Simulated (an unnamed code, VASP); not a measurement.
EuO in VASP and in the unnamed code

File INCAR:

```
SYSTEM = EuO
  PREC = Accurate
  ENCUT = 600
  EDIFF = 1E-6
  ISMEAR = 0
  SIGMA = 0.05
  LREAL = .FALSE.
  LASPH = .TRUE.
  NELM = 200
  ALGO = Normal
  ISIF = 2
  LWAVE = .FALSE.
  LCHARG = .FALSE.
  ISPIN = 2
  MAGMOM = 7 -7 0 0
  LORBIT = 11
  LMAXMIX = 6
  GGA = PE
  NBANDS = 35
  GGA_COMPAT = .FALSE.
```

KPOINTS

```
Automatic mesh
0
G
  8 8 6
  0 0 0
```

Contents of POSCAR:

```
EuO
1.0
    0.0000000000      2.5302957997     -2.5302957997
    0.0000000000      2.5302957997      2.5302957997
    5.0605915994      0.0000000000      0.0000000000
Eu O
2 2
Direct
    0.0000000000      0.0000000000      0.0000000000
    0.5000000000      0.5000000000      0.5000000000
    0.0000000000      1.0000000000      0.5000000000
    0.5000000000      1.5000000000      1.0000000000
```

Input for the unnamed code:

```yaml
crystal:
  lattice:
    - [0.0, 2.5302957997, -2.5302957997]
    - [0.0, 2.5302957997, 2.5302957997]
    - [5.0605915994, 0.0, 0.0]
  atoms:
    - { symbol: Eu, position: [0.0, 0.0, 0.0], spin: 7.0 }
    - { symbol: O, position: [0.0, 1.0, 0.5] }
    - { symbol: Eu, position: [0.5, 0.5, 0.5], spin: -7.0 }
    - { symbol: O, position: [0.5, 1.5, 1.0] }
basis:
  ecutwfc: 420
  ecutrho_ratio: 4
kpoints:
  mp_grid: { grid: [8, 8, 6] }
hamiltonian:
  xc: pbe
scf:
  occupations: { method: gaussian, width: 0.05 }
  lower_state_search: "off"
output:
  forces: true
  stress: true
  eigenvalues: true
  populations: true
magnetization:
  spin_polarized: true
```

Alike in both runs: task single point; functional PBE; k mesh 8 × 8 × 6; occupations gaussian, width 0.05 eV; collinear spin.

```csv
,VASP,unnamed code
version,VASP 6.6.1,unnamed code
potentials or method,"VASP PAW PBE potentials, release 64 (Eu, O)","scalar-relativistic, plane waves, PAW"
plane-wave cutoff (eV),600,420
valence electrons in the cell,46,46
```

|  | VASP | unnamed code | unnamed code less VASP |
| --- | --- | --- | --- |
| gap on the k mesh at the Fermi level (eV) | none | none | - |
| pressure (GPa) | -0.8 | -0.4 | +0.36 |
| net moment per atom (μB) | 0.00 | 0.00 | 0.000 |
| size of the moment on the site where the two differ most (μB) | 6.47 | 6.52 | +0.043 |

Site moments also hang on the region over which each program counts them. A gap of «none» marks a metal or a gap that the smearing closes. With one functional, cell and mesh, what is left measures potentials, basis and numerics.

Neither program's run includes spin-orbit coupling.

Run times:

|  | VASP | unnamed code |
| --- | --- | --- |
| wall time | not given | 6.6 s |
| run on | 1 core | 2 threads |
| processor | Intel Xeon Platinum 8488C (Sapphire Rapids) | AMD EPYC 7B13 (Zen 3) |
| launch command | `mpirun -np 1 vasp_std > vasp.out` | `dft run input.yaml --threads 2 --pin off --max-ram 5120MiB --backend cpu --events-out ev --progress --plain --runs-dir out` |

Each run was timed once on a host shared with other jobs, which can slow it. A time includes anything else that the run computed. The unnamed code was a development build.
